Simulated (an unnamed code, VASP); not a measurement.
## LuSnRh4 in VASP and in the unnamed code

Contents of POSCAR:

```
LuSnRh4
1.0
    0.0000000000      3.5794190000      3.5794190000
    3.5794190000      0.0000000000      3.5794190000
    3.5794190000      3.5794190000      0.0000000000
Lu Sn Rh
1 1 4
Direct
    0.0000000000      0.0000000000      0.0000000000
    0.2500000000      0.2500000000      0.2500000000
    0.6230000000      0.6230000000      0.6230000000
    0.1310000000      0.6230000000      0.6230000000
    0.6230000000      0.6230000000      0.1310000000
    0.6230000000      0.1310000000      0.6230000000
```

INCAR.step1

```
SYSTEM = LuSnRh4
PREC = Accurate ; ENCUT = 680
ISMEAR = -1 ; SIGMA = 0.0231
LREAL = .FALSE. ; LASPH = .TRUE.
NELM = 120 ; NBANDS = 62
GGA = PE ; ALGO = Normal
EDIFF = 1E-5 ; LWAVE = .TRUE.
LCHARG = .FALSE. ; GGA_COMPAT = .FALSE.
```

The input INCAR.step2:

```
SYSTEM = LuSnRh4
PREC = Accurate ; ENCUT = 680
EDIFF = 1E-6 ; ISMEAR = -1
SIGMA = 0.0231 ; LREAL = .FALSE.
LASPH = .TRUE. ; NELM = 120
ALGO = Normal ; ISIF = 2
LWAVE = .FALSE. ; LCHARG = .FALSE.
METAGGA = R2SCAN ; LMIXTAU = .TRUE.
NBANDS = 62 ; ISTART = 1
GGA_COMPAT = .FALSE.
```

File KPOINTS:

```
Automatic mesh
0
G
  4 4 4
  0 0 0
```

Input for the unnamed code:

```yaml
crystal:
  lattice:
    - [0.0, 3.579419, 3.579419]
    - [3.579419, 0.0, 3.579419]
    - [3.579419, 3.579419, 0.0]
  atoms:
    - { symbol: Lu, position: [0.0, 0.0, 0.0] }
    - { symbol: Sn, position: [0.25, 0.25, 0.25] }
    - { symbol: Rh, position: [0.623, 0.623, 0.623] }
    - { symbol: Rh, position: [0.131, 0.623, 0.623] }
    - { symbol: Rh, position: [0.623, 0.623, 0.131] }
    - { symbol: Rh, position: [0.623, 0.131, 0.623] }
  symmetry: { tolerance: 0.0003 }
kpoints:
  mp_grid: { grid: [4, 4, 4], shift: [0, 0, 0] }
magnetization:
  spin_polarized: false
scf:
  occupations: { method: fermi_dirac, width: 0.0231 }
hamiltonian:
  pseudopotentials: { kind: paw }
  xc: r2scan
basis:
  ecutwfc: 500
output:
  forces: true
  stress: true
  eigenvalues: true
```

Alike in both runs: task single point; functional r2SCAN; k mesh 4 × 4 × 4; occupations fermi-dirac, width 0.0231 eV; no spin polarisation.

```csv
,VASP,unnamed code
version,VASP 6.6.1,unnamed code
potentials or method,"VASP PAW PBE potentials, release 64 (Lu, Sn_d, Rh_sv_GW)",PAW plane waves
plane-wave cutoff (eV),680,500
valence electrons in the cell,107,107
```

|  | VASP | unnamed code | unnamed code less VASP |
| --- | --- | --- | --- |
| gap on the k mesh at the Fermi level (eV) | none | none | - |
| pressure (GPa) | 20.7 | 20.2 | -0.54 |
| rms of the force components (eV/Å) | 0.339 | 0.339 | 0.0000 |

VASP's potentials were made for PBE, not for r2SCAN. Atom by atom the forces differ by 0.000 eV/Å (rms over components). A gap of «none» marks a metal or a gap that the smearing closes. The functional is the same, so the differences come from potentials, cutoffs and numerics.

The k mesh is coarse, so the values compare programs but aren't converged. Spin-orbit coupling is off throughout.
